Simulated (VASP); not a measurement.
# Tl15AgCl16 (a cell with a defect) in VASP: a series of runs

The runs below take Tl15AgCl16 (a cell with a defect) through single point, relaxation of the atoms, with PBE.

All numbers are computed with VASP 6.6.1; they aren't measurements. Logs are shortened: lines on timing, memory, paths and dates and some standing lists are left out, and cuts for length are marked.

## 1. The cell of the first run

The cell holds a defect, 32 atoms: a = 10.844 Å, b = 10.844 Å, c = 10.844 Å, α = 60.00°, β = 60.00°, γ = 60.00°.

## 2. Single point, PBE

INCAR

```
PREC = Accurate ; ENCUT = 520
EDIFF = 1E-6 ; ISMEAR = -1
SIGMA = 0.01 ; LREAL = Auto
LASPH = True ; NELM = 60
ALGO = Normal ; ISIF = 2
LWAVE = False ; LCHARG = True
GGA = PE ; LELF = True
LVHAR = True ; NBANDS = 181
LUSENCCL = False
```

KPOINTS

```
Automatic mesh
0
Gamma
  2 2 2
```

POSCAR

```
Tl15AgCl16
1.0
    0.0000000000      7.6680000000      7.6680000000
    7.6680000000      0.0000000000      7.6680000000
    7.6680000000      7.6680000000      0.0000000000
Ag Tl Cl
1 15 16
Direct
    0.0000000000      0.0000000000      0.0000000000
    0.5000000000      0.0000000000      0.0000000000
    0.0000000000      0.5000000000      0.0000000000
    0.0000000000      0.0000000000      0.5000000000
    0.2500000000      0.2500000000      0.2500000000
    0.5000000000      0.5000000000      0.0000000000
    0.5000000000      0.0000000000      0.5000000000
    0.7555153919      0.2444846081      0.2444846081
    0.0000000000      0.5000000000      0.5000000000
    0.2444846081      0.7555153919      0.2444846081
    0.2444846081      0.2444846081      0.7555153919
    0.5000000000      0.5000000000      0.5000000000
    0.7555153919      0.7555153919      0.2444846081
    0.7555153919      0.2444846081      0.7555153919
    0.2444846081      0.7555153919      0.7555153919
    0.7500000000      0.7500000000      0.7500000000
    0.1185999989      0.1185999989      0.1185999989
    0.6442000034      0.1185999989      0.1185999989
    0.1185999989      0.6442000034      0.1185999989
    0.1185999989      0.1185999989      0.6442000034
    0.3725783639      0.3725783639      0.3725783639
    0.6274216361      0.6274216361      0.1177350918
    0.6274216361      0.1177350918      0.6274216361
    0.8822649082      0.3725783639      0.3725783639
    0.1177350918      0.6274216361      0.6274216361
    0.3725783639      0.8822649082      0.3725783639
    0.3725783639      0.3725783639      0.8822649082
    0.6274216361      0.6274216361      0.6274216361
    0.8814000011      0.8814000011      0.3557999966
    0.8814000011      0.3557999966      0.8814000011
    0.3557999966      0.8814000011      0.8814000011
    0.8814000011      0.8814000011      0.8814000011
```

Potentials or basis: VASP PAW PBE potentials, release 64 (Ag, Tl_d, Cl).

Run with:

```bash
$ cat potpaw_PBE.64/Ag/POTCAR potpaw_PBE.64/Tl_d/POTCAR potpaw_PBE.64/Cl/POTCAR > POTCAR
$ mpirun -np 1 vasp_std > vasp.out
```

OUTCAR:

```text
PREC = Accurate
   ENCUT = 520
   EDIFF = 1E-6
   ISMEAR = -1
   LREAL = Auto
   LASPH = True
   NELM = 60
   ISIF = 2
   GGA = PE

 ion  position               nearest neighbor table
   1  0.000  0.000  0.000-   8 3.75  10 3.75  11 3.75  13 3.75  14 3.75  15 3.75
   2  0.500  0.000  0.000-  22 3.30  23 3.30  26 3.30  27 3.30  17 3.38  32 3.38  31 3.38  18 3.38
                             5 3.83  16 3.83  11 3.83  13 3.83  14 3.83  10 3.83
   3  0.000  0.500  0.000-  22 3.30  24 3.30  25 3.30  27 3.30  17 3.38  32 3.38  30 3.38  19 3.38
                             5 3.83  16 3.83  11 3.83  13 3.83  15 3.83   8 3.83
   4  0.000  0.000  0.500-  23 3.30  24 3.30  25 3.30  26 3.30  17 3.38  32 3.38  29 3.38  20 3.38
                             5 3.83  16 3.83  10 3.83  14 3.83  15 3.83   8 3.83
   5  0.250  0.250  0.250-  21 3.26  24 3.26  26 3.26  27 3.26   7 3.83   9 3.83   2 3.83   3 3.83
                             4 3.83   6 3.83
   6  0.500  0.500  0.000-  21 3.30  28 3.30  27 3.30  22 3.30  18 3.38  19 3.38  30 3.38  31 3.38
                             5 3.83  16 3.83  10 3.83  14 3.83  15 3.83   8 3.83
   7  0.500  0.000  0.500-  21 3.30  28 3.30  26 3.30  23 3.30  18 3.38  20 3.38  29 3.38  31 3.38
                             5 3.83  16 3.83  11 3.83  13 3.83  15 3.83   8 3.83
   8  0.756  0.244  0.244-  18 3.22  17 3.22  29 3.22  30 3.22  24 3.39  21 3.39  23 3.39  22 3.39
                             1 3.75   3 3.83   4 3.83   6 3.83   7 3.83  12 3.92
   9  0.000  0.500  0.500-  21 3.30  28 3.30  25 3.30  24 3.30  19 3.38  20 3.38  29 3.38  30 3.38
                             5 3.83  16 3.83  11 3.83  13 3.83  14 3.83  10 3.83
  10  0.244  0.756  0.244-  19 3.22  17 3.22  29 3.22  31 3.22  26 3.39  21 3.39  25 3.39  22 3.39
                             1 3.75   2 3.83   4 3.83   6 3.83   9 3.83  12 3.92
  11  0.244  0.244  0.756-  20 3.22  17 3.22  30 3.22  31 3.22  27 3.39  21 3.39  25 3.39  23 3.39
                             1 3.75   2 3.83   3 3.83   7 3.83   9 3.83  12 3.92
  12  0.500  0.500  0.500-  22 3.38  23 3.38  24 3.38  25 3.38  26 3.38  27 3.38  21 3.38  28 3.38
                            11 3.92  13 3.92  14 3.92  15 3.92   8 3.92  10 3.92
  13  0.756  0.756  0.244-  29 3.22  32 3.22  18 3.22  19 3.22  22 3.39  28 3.39  26 3.39  24 3.39
                             1 3.75   2 3.83   3 3.83   7 3.83   9 3.83  12 3.92
  14  0.756  0.244  0.756-  30 3.22  32 3.22  18 3.22  20 3.22  23 3.39  28 3.39  27 3.39  24 3.39
                             1 3.75   2 3.83   4 3.83   6 3.83   9 3.83  12 3.92
  15  0.244  0.756  0.756-  31 3.22  32 3.22  19 3.22  20 3.22  25 3.39  28 3.39  27 3.39  26 3.39
                             1 3.75   3 3.83   4 3.83   6 3.83   7 3.83  12 3.92
  16  0.750  0.750  0.750-  28 3.26  23 3.26  25 3.26  22 3.26   7 3.83   9 3.83   2 3.83   3 3.83
[... 13 lines left out ...]
  25  0.118  0.627  0.627-  16 3.26   4 3.30   3 3.30   9 3.30  12 3.38  15 3.39  11 3.39  10 3.39

  26  0.373  0.882  0.373-   5 3.26   4 3.30   2 3.30   7 3.30  12 3.38  10 3.39  13 3.39  15 3.39

  27  0.373  0.373  0.882-   5 3.26   3 3.30   2 3.30   6 3.30  12 3.38  11 3.39  14 3.39  15 3.39

  28  0.627  0.627  0.627-  16 3.26   7 3.30   9 3.30   6 3.30  12 3.38  14 3.39  15 3.39  13 3.39

  29  0.881  0.881  0.356-  13 3.22  10 3.22   8 3.22   7 3.38   9 3.38   4 3.38
  30  0.881  0.356  0.881-  14 3.22  11 3.22   8 3.22   6 3.38   9 3.38   3 3.38
  31  0.356  0.881  0.881-  15 3.22  11 3.22  10 3.22   7 3.38   6 3.38   2 3.38
  32  0.881  0.881  0.881-  13 3.22  14 3.22  15 3.22   2 3.38   3 3.38   4 3.38

  LATTYP: Found a face centered cubic cell.
 ALAT       =    15.3360000000

  Lattice vectors:

 A1 = (   0.0000000000,   7.6680000000,   7.6680000000)
 A2 = (   7.6680000000,   0.0000000000,   7.6680000000)
 A3 = (   7.6680000000,   7.6680000000,   0.0000000000)

Analysis of symmetry for initial positions (statically):
=====================================================================
 Subroutine PRICEL returns:
 Original cell was already a primitive cell.

 Routine SETGRP: Setting up the symmetry group for a
 face centered cubic supercell.

 Subroutine GETGRP returns: Found 48 space group operations
 (whereof 48 operations were pure point group operations)
 out of a pool of 48 trial point group operations.

The static configuration has the point symmetry O_h .

Analysis of symmetry for dynamics (positions and initial velocities):
=====================================================================
 Subroutine PRICEL returns:
 Original cell was already a primitive cell.

 Routine SETGRP: Setting up the symmetry group for a
 face centered cubic supercell.

 Subroutine GETGRP returns: Found 48 space group operations
 (whereof 48 operations were pure point group operations)
 out of a pool of 48 trial point group operations.

The dynamic configuration has the point symmetry O_h .

 Subroutine INISYM returns: Found 48 space group operations
 (whereof 48 operations are pure point group operations),
 and found     1 'primitive' translations

----------------------------------------------------------------------------------------

                                     Primitive cell

  volume of cell :     901.7296

  direct lattice vectors                    reciprocal lattice vectors
     0.000000000  7.668000000  7.668000000    -0.065206051  0.065206051  0.065206051
     7.668000000  0.000000000  7.668000000     0.065206051 -0.065206051  0.065206051
     7.668000000  7.668000000  0.000000000     0.065206051  0.065206051 -0.065206051

  length of vectors
    10.844189596 10.844189596 10.844189596     0.112940194  0.112940194  0.112940194

  position of ions in fractional coordinates (direct lattice)
     0.000000000  0.000000000  0.000000000
     0.500000000  0.000000000  0.000000000
     0.000000000  0.500000000  0.000000000
     0.000000000  0.000000000  0.500000000
     0.250000000  0.250000000  0.250000000
     0.500000000  0.500000000  0.000000000
[... 24 lines left out ...]
     0.355799997  0.881400001  0.881400001
     0.881400001  0.881400001  0.881400001

  ion indices of the primitive-cell ions
   primitive index   ion index
                 1           1
                 2           2
                 3           3
                 4           4
                 5           5
                 6           6
[... 24 lines left out ...]
                31          31
                32          32

----------------------------------------------------------------------------------------

 KPOINTS: Automatic mesh

Automatic generation of k-mesh.
 Grid dimensions read from file:
 generate k-points for:    2    2    2

 Generating k-lattice:

  Cartesian coordinates                     Fractional coordinates (reciprocal lattice)
    -0.032603026  0.032603026  0.032603026     0.500000000  0.000000000  0.000000000
     0.032603026 -0.032603026  0.032603026     0.000000000  0.500000000  0.000000000
     0.032603026  0.032603026 -0.032603026     0.000000000  0.000000000  0.500000000

  Length of vectors
     0.056470097  0.056470097  0.056470097

  Shift w.r.t. Gamma in fractional coordinates (k-lattice)
     0.000000000  0.000000000  0.000000000

 Subroutine IBZKPT returns following result:
 ===========================================

 Found      3 irreducible k-points:

 Following reciprocal coordinates:
            Coordinates               Weight
  0.000000  0.000000  0.000000      1.000000
  0.500000  0.000000  0.000000      4.000000
  0.500000  0.500000  0.000000      3.000000
   k-points           NKPTS =      3   k-points in BZ     NKDIM =      3   number of bands    NBANDS=    181
   number of dos      NEDOS =    301   number of ions     NIONS =     32
   total plane-waves  NPLWV = 592704
   dimension x,y,z NGX =    84 NGY =   84 NGZ =   84
   dimension x,y,z NGXF=   168 NGYF=  168 NGZF=  168
   ions per type =               1  15  16
   NGX,Y,Z   is equivalent  to a cutoff of  12.88, 12.88, 12.88 a.u.
   NGXF,Y,Z  is equivalent  to a cutoff of  25.76, 25.76, 25.76 a.u.
 SYSTEM =  unknown system
   PREC   = accura    normal or accurate (medium, high low for compatibility)
   ISTART =      0    job   : 0-new  1-cont  2-samecut
   ICHARG =      2    charge: 1-file 2-atom 10-const
   ISPIN  =      1    spin polarized calculation?
   LNONCOLLINEAR =      F non collinear calculations
   LSORBIT =      F    spin-orbit coupling
   LASPH  =      T    aspherical Exc in radial PAW
   ENCUT  =  520.0 eV  38.22 Ry    6.18 a.u.  20.16 20.16 20.16*2*pi/ulx,y,z
   NELM   =     60;   NELMIN=  2; NELMDL= -5     # of ELM steps
   EDIFF  = 0.1E-05   stopping-criterion for ELM
   LREAL  =      T    real-space projection
   EDIFFG = 0.1E-04   stopping-criterion for IOM
   NSW    =      0    number of steps for IOM
   IBRION =     -1    ionic relax: 0-MD 1-quasi-New 2-CG
   NFREE  =      0    steps in history (QN), initial steepest desc. (CG)
   ISIF   =      2    stress and relaxation
   ISYM   =      2    0-nonsym 1-usesym 2-fastsym
   POTIM  = 0.5000    time-step for ionic-motion
   TEBEG  =    0.0;   TEEND  =   0.0 temperature during run
   PSTRESS=    0.0 pullay stress
   NELECT =     318.0000    total number of electrons
   NUPDOWN=      -1.0000    fix difference up-down
   EMIN   =  10.00;   EMAX   =-10.00  energy-range for DOS
   EFERMI =   0.00;   METHOD = LEGACY
   ISMEAR =    -1;   SIGMA  =   0.01  broadening in eV -4-tet -1-fermi 0-gaus
   EFERMI_NEDOS =   21; number of points for ismear=-14 and -15
   IALGO  =     38    algorithm
   IMIX   =      4    mixing-type and parameters
     AMIX     =   0.40;   BMIX     =  1.00
     AMIX_MAG =   1.60;   BMIX_MAG =  1.00
  volume/ion in A,a.u.               =      28.18       190.16
  Fermi-wavevector in a.u.,A,eV,Ry     =   1.156623  2.185700 18.201553  1.337776
  Thomas-Fermi vector in A             =   2.293241
   LORBIT       =      0    0 simple, 1 ext, 2 COOP (PROOUT), +10 PAW based schemes
   GGA     = PE    functional components
[... 5 lines left out ...]
 non-spin polarized calculation
  energy-cutoff  :      520.00
  volume of cell :      901.73
 maximum number of plane-waves:     24356
 NGX is ok and might be reduce to    84

 number of electron     317.9999969 magnetization

 Free energy of the ion-electron system (eV)
  ---------------------------------------------------
  ext. energy  EPLUGINS =         0.00000000
  ---------------------------------------------------
  free energy    TOTEN  =       -94.96093548 eV

  energy without entropy =      -94.96093548  energy(sigma->0) =      -94.96093548

 E-fermi :   2.9268     XC(G=0):  -9.1077

 val. band max:        2.6377885424   @ k =   0.0000   0.0000   0.0000
 cond. band min:       4.7753245152   @ k =   0.0000   0.0000   0.0000
 fundamental gap:      2.1375359728
 Fermi energy:         2.9268348308

 k-point     1 :       0.0000    0.0000    0.0000
  band No.  band energies     occupation
      1     -11.1740      2.00000
      2     -10.9413      2.00000
      3     -10.9413      2.00000
      4     -10.9413      2.00000
      5     -10.8831      2.00000
      6     -10.8555      2.00000
[... 511 lines left out ...]
    170       6.4281      0.00000
    171       6.4281      0.00000
 [bands above 171 left out]

------------------------ aborting loop because EDIFF is reached ----------------------------------------

  FORCE on cell =-STRESS in cart. coord.  units (eV):
  Direction    XX          YY          ZZ          XY          YZ          ZX
  --------------------------------------------------------------------------------------
  -------------------------------------------------------------------------------------
  Total        4.3031859      4.3031859      4.3031859      0.0000000      0.0000000     -0.0000000
  in kB        7.6458256      7.6458256      7.6458256      0.0000000      0.0000000     -0.0000000
  external PRESSURE =       7.6458256 kB  Pullay stress =       0.0000000 kB

 VOLUME and BASIS-vectors are now :
 -----------------------------------------------------------------------------
  energy-cutoff  :      520.00
  volume of cell :      901.73
      direct lattice vectors                 reciprocal lattice vectors
     0.000000000  7.668000000  7.668000000    -0.065206051  0.065206051  0.065206051
     7.668000000  0.000000000  7.668000000     0.065206051 -0.065206051  0.065206051
     7.668000000  7.668000000  0.000000000     0.065206051  0.065206051 -0.065206051

 POSITION                                       TOTAL-FORCE (eV/Angst)
 -----------------------------------------------------------------------------------
      0.00000      0.00000      0.00000        -0.000000      0.000000      0.000000
      0.00000      3.83400      3.83400        -0.000000      0.000000      0.000000
      3.83400      0.00000      3.83400        -0.000000      0.000000      0.000000
      3.83400      3.83400      0.00000        -0.000000      0.000000      0.000000
      3.83400      3.83400      3.83400        -0.000000      0.000000      0.000000
      3.83400      3.83400      7.66800        -0.000000      0.000000      0.000000
[... 24 lines left out ...]
     13.51715      9.48685      9.48685        -0.000632      0.000632      0.000632
     13.51715     13.51715     13.51715        -0.000632     -0.000632     -0.000632
 -----------------------------------------------------------------------------------
    total drift:                                0.000000     -0.000000      0.000000

  FREE ENERGIE OF THE ION-ELECTRON SYSTEM (eV)
  ---------------------------------------------------
  free  energy   TOTEN  =       -94.9609354806 eV

  energy  without entropy=      -94.9609354806  energy(sigma->0) =      -94.96093548
```

Wall time 1.8 min (1 × NVIDIA H100 80GB with 1 thread of AMD EPYC 7R13 (Zen 3), shared host); peak memory 1.9 GiB.

What came out:

| Property | Result |
| --- | --- |
| Free energy | -94.9609 eV |
| Pressure | 0.8 GPa |
| Largest force | 0.016 eV/Å |
| Band gap on the k mesh | 2.14 eV |

Forces on the atoms (eV/Å):
```
Ag   0.000  0.000  0.000
Tl   0.000  0.000  0.000
Tl   0.000  0.000  0.000
Tl   0.000  0.000  0.000
Tl   0.000  0.000  0.000
Tl   0.000  0.000  0.000
Tl   0.000  0.000  0.000
Tl   0.006  0.000  0.000
Tl   0.000  0.000  0.000
Tl   0.000  0.006  0.000
Tl   0.000  0.000  0.006
Tl   0.000  0.000  0.000
Tl   0.000  0.000 -0.006
Tl   0.000 -0.006  0.000
Tl  -0.006  0.000  0.000
Tl   0.000  0.000  0.000
Cl   0.001  0.001  0.001
Cl   0.001 -0.001 -0.001
Cl  -0.001  0.001 -0.001
Cl  -0.001 -0.001  0.001
Cl  -0.009 -0.009 -0.009
Cl  -0.009 -0.009  0.009
Cl  -0.009  0.009 -0.009
Cl  -0.009  0.009  0.009
Cl   0.009 -0.009 -0.009
Cl   0.009 -0.009  0.009
Cl   0.009  0.009 -0.009
Cl   0.009  0.009  0.009
Cl   0.001  0.001 -0.001
Cl   0.001 -0.001  0.001
Cl  -0.001  0.001  0.001
Cl  -0.001 -0.001 -0.001
```

Caveat: spin-orbit coupling is left out, which moves the levels of the heavy elements.

(Part 1 of 2 ends here.)
